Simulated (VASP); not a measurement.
# Co in VASP: single point with PBE+D3(BJ)

Aim: the single point of Co with PBE+D3(BJ).

Everything below comes from runs of VASP 6.6.1. Logs are shortened: lines on timing, memory, paths and dates and some standing lists are left out, and cuts for length are marked.

### Step 1. The cell of the first run

The cell holds a slab with vacuum, 4 atoms: a = 2.515 Å, b = 2.515 Å, c = 27.602 Å, α = 90.00°, β = 90.00°, γ = 120.00°.

### Step 2. Single point, PBE+D3(BJ), collinear spin, ferromagnetic start

The input, INCAR:

```
  ALGO = Normal
  DIPOL = 0.5 0.5 0.677
  EDIFF = 1E-6
  ENCUT = 520
  GGA = PE
  GGA_COMPAT = F
  IDIPOL = 3
  ISIF = 2
  ISMEAR = 1
  ISPIN = 2
  IVDW = 12
  LASPH = T
  LCHARG = T
  LDIPOL = T
  LELF = T
  LMAXMIX = 4
  LORBIT = 11
  LREAL = F
  LVACPOTAV = T
  LVHAR = T
  LWAVE = F
  MAGMOM = 1.356 1.784 1.911 1.993
  NBANDS = 30
  NELM = 200
  NELMDL = -8
  PREC = Accurate
  SIGMA = 0.1
```

The input, KPOINTS:

```
k-points
0
Gamma
  15 15 1
```

The input, POSCAR:

```
Co
1.0
    2.5151588679      0.0000000288      0.0000000000
   -1.2575794589      2.1781914598      0.0000000000
    0.0000000000      0.0000000000     27.6015889177
Co
4
Direct
    0.6666666667      0.3333333333      0.5704542122
    0.3333333333      0.6666666667      0.6405072776
    0.6666666667      0.3333333333      0.7138143519
    0.3333333333      0.6666666667      0.7835074234
```

Potentials or basis: VASP PAW PBE potentials, release 64 (Co).

Started as:

```console
cat potpaw_PBE.64/Co/POTCAR > POTCAR
mpirun -np 1 vasp_std > vasp.out
```

OUTCAR:

```text
EDIFF = 1E-6
   ENCUT = 520
   GGA = PE
   ISIF = 2
   ISMEAR = 1
   ISPIN = 2
   IVDW = 12
   LASPH = T
   LORBIT = 11
   LREAL = F
   NELM = 200
   NELMDL = -8
   PREC = Accurate
 IVDW          = 12

 ion  position               nearest neighbor table
   1  0.667  0.333  0.570-   2 2.42   2 2.42   2 2.42
   2  0.333  0.667  0.641-   1 2.42   1 2.42   1 2.42   3 2.49   3 2.49   3 2.49
   3  0.667  0.333  0.714-   4 2.41   4 2.41   4 2.41   2 2.49   2 2.49   2 2.49
   4  0.333  0.667  0.784-   3 2.41   3 2.41   3 2.41

  LATTYP: Found a hexagonal cell.
 ALAT       =     2.5151588679
 C/A-ratio  =    10.9740936328

  Lattice vectors:

 A1 = (   2.5151588679,   0.0000000288,   0.0000000000)
 A2 = (  -1.2575794589,   2.1781914598,   0.0000000000)
 A3 = (   0.0000000000,   0.0000000000,  27.6015889177)

Analysis of symmetry for initial positions (statically):
=====================================================================
 Subroutine PRICEL returns:
 Original cell was already a primitive cell.

 Routine SETGRP: Setting up the symmetry group for a
 hexagonal supercell.

 Subroutine GETGRP returns: Found  6 space group operations
 (whereof  6 operations were pure point group operations)
 out of a pool of 24 trial point group operations.

The static configuration has the point symmetry C_3v.

Analysis of symmetry for dynamics (positions and initial velocities):
=====================================================================
 Subroutine PRICEL returns:
 Original cell was already a primitive cell.

 Routine SETGRP: Setting up the symmetry group for a
 hexagonal supercell.

 Subroutine GETGRP returns: Found  6 space group operations
 (whereof  6 operations were pure point group operations)
 out of a pool of 24 trial point group operations.

The dynamic configuration has the point symmetry C_3v.

Analysis of structural, dynamic, and magnetic symmetry:
=====================================================================
 Subroutine PRICEL returns:
 Original cell was already a primitive cell.

 Routine SETGRP: Setting up the symmetry group for a
 hexagonal supercell.

 Subroutine GETGRP returns: Found  6 space group operations
 (whereof  6 operations were pure point group operations)
 out of a pool of 24 trial point group operations.

The overall configuration has the point symmetry C_3v.

[... 130 lines left out ...]
   IVDW    =    12    specifies the selected vdW correction
   LEPSILON=     F    determine dielectric tensor
   LRPA    =     F    only Hartree local field effects (RPA)
 spin polarized calculation
 Methfessel and Paxton  Order N= 1 SIGMA  =   0.10
  energy-cutoff  :      520.00
  volume of cell :      151.22
 maximum number of plane-waves:      4111
 NGX is ok and might be reduce to    20

 dipolmoment           0.000000      0.000000      0.000426 electrons x Angstroem

 number of electron      35.9999990 magnetization       6.8586011

 dipolmoment           0.000000      0.000000     -0.000272 electrons x Angstroem

 Free energy of the ion-electron system (eV)
  ---------------------------------------------------
  ext. energy  EPLUGINS =         0.00000000
  ---------------------------------------------------
  free energy    TOTEN  =       -26.70236164 eV

  energy without entropy =      -26.70328989  energy(sigma->0) =      -26.70267105

 E-fermi :  -0.4511     XC(G=0):  -4.5584

 val. band max:       -0.4868830640   @ k =   0.2000   0.0667   0.0000
 cond. band min:      -0.4431069370   @ k =   0.1333   0.0000   0.0000
 fundamental gap:      0.0437761270
 Fermi energy:        -0.4510645642

 spin component 1

 k-point     1 :       0.0000    0.0000    0.0000
  band No.  band energies     occupation
      1      -8.9634      1.00000
      2      -7.6315      1.00000
      3      -6.0640      1.00000
      4      -5.6404      1.00000
      5      -3.2363      1.00000
      6      -3.2363      1.00000
[... 781 lines left out ...]
     29       9.3088      0.00000
     30       9.9928      0.00000

 [... further k-points ...]

 spin component 2

 k-point     1 :       0.0000    0.0000    0.0000
  band No.  band energies     occupation
      1      -8.9513      1.00000
      2      -7.5785      1.00000
      3      -5.7133      1.00000
      4      -4.7817      1.00000
      5      -1.8752      1.00000
      6      -1.5768      1.00000
[... 781 lines left out ...]
     29       9.8036      0.00000
     30      10.3965      0.00000

 [... further k-points ...]

------------------------ aborting loop because EDIFF is reached ----------------------------------------

 Edisp (eV)   -1.19857

 E8    (eV) :    -0.5474

  FORCE on cell =-STRESS in cart. coord.  units (eV):
  Direction    XX          YY          ZZ          XY          YZ          ZX
  --------------------------------------------------------------------------------------
  -------------------------------------------------------------------------------------
  Total      -3.42173    -3.42173    -0.03559     0.00000     0.00000     0.00000
  in kB     -36.25443   -36.25443    -0.37710     0.00000     0.00000     0.00000
  external pressure =      -24.30 kB  Pullay stress =        0.00 kB

 VOLUME and BASIS-vectors are now :
 -----------------------------------------------------------------------------
  energy-cutoff  :      520.00
  volume of cell :      151.22
      direct lattice vectors                 reciprocal lattice vectors
     2.515158868  0.000000029  0.000000000     0.397589197  0.229548236  0.000000000
    -1.257579459  2.178191460  0.000000000    -0.000000005  0.459096462  0.000000000
     0.000000000  0.000000000 27.601588918     0.000000000  0.000000000  0.036229798

 POSITION                                       TOTAL-FORCE (eV/Angst)
 -----------------------------------------------------------------------------------
      1.25758      0.72606     15.74544        -0.000000     -0.000000      0.084596
     -0.00000      1.45213     17.67902        -0.000000     -0.000000     -0.164102
      1.25758      0.72606     19.70241         0.000000      0.000000      0.094088
     -0.00000      1.45213     21.62605         0.000000      0.000000     -0.014582
 -----------------------------------------------------------------------------------
    total drift:                                0.000000     -0.000000     -0.000175

  FREE ENERGIE OF THE ION-ELECTRON SYSTEM (eV)
  ---------------------------------------------------
  free  energy   TOTEN  =       -27.9009336103 eV

  energy  without entropy=      -27.9018618626  energy(sigma->0) =      -27.90124303

 vacuum level on the upper side and lower side of the slab         4.436         4.445

 total charge

# of ion       s       p       d       tot
------------------------------------------
    1        0.483   0.406   7.230   8.119
    2        0.487   0.522   7.265   8.274
    3        0.488   0.524   7.267   8.280
    4        0.484   0.408   7.232   8.125
--------------------------------------------------
tot          1.943   1.860  28.995  32.798

 magnetization (x)

# of ion       s       p       d       tot
------------------------------------------
    1       -0.008  -0.039   1.831   1.785
    2       -0.014  -0.053   1.745   1.677
    3       -0.014  -0.053   1.743   1.675
    4       -0.008  -0.038   1.828   1.782
--------------------------------------------------
tot         -0.044  -0.183   7.147   6.920
```

Run time: 20 min. Hardware: 1 thread of Oxide Virtual Turin-like, shared host; peak memory 0.4 GiB.

Results:

- Free energy: -27.9009 eV
- Largest force: 0.164 eV/Å
- Net moment: 6.86 μB per cell
- Site moments: Co +1.78, +1.68 (each value once) μB
- Valence electrons inside the program's atomic spheres: Co 8.12, 8.27, 8.28 (each value once)
- Dispersion energy per atom: -0.300 eV

Forces on the atoms (eV/Å):
```
Co   0.000  0.000  0.085
Co   0.000  0.000 -0.164
Co   0.000  0.000  0.094
Co   0.000  0.000 -0.015
```

Levels at points of the mesh, in eV from the Fermi level:
Spin up:
```csv
k point,band 18,band 19,band 20,band 21,band 22,band 23,band 24,band 25,band 26,band 27
"(0.00, 0.00, 0.00)",-1.48,-1.48,-1.04,-1.04,-0.94,-0.94,-0.73,0.37,4.60,4.68
```
Spin down:
```
           k point  band 10  band 11  band 12  band 13  band 14  band 15  band 16  band 17  band 18  band 19
(0.00, 0.00, 0.00)    -1.02    -0.85    -0.77    -0.77    -0.72    -0.72    -0.26     0.04     0.04     0.41
```
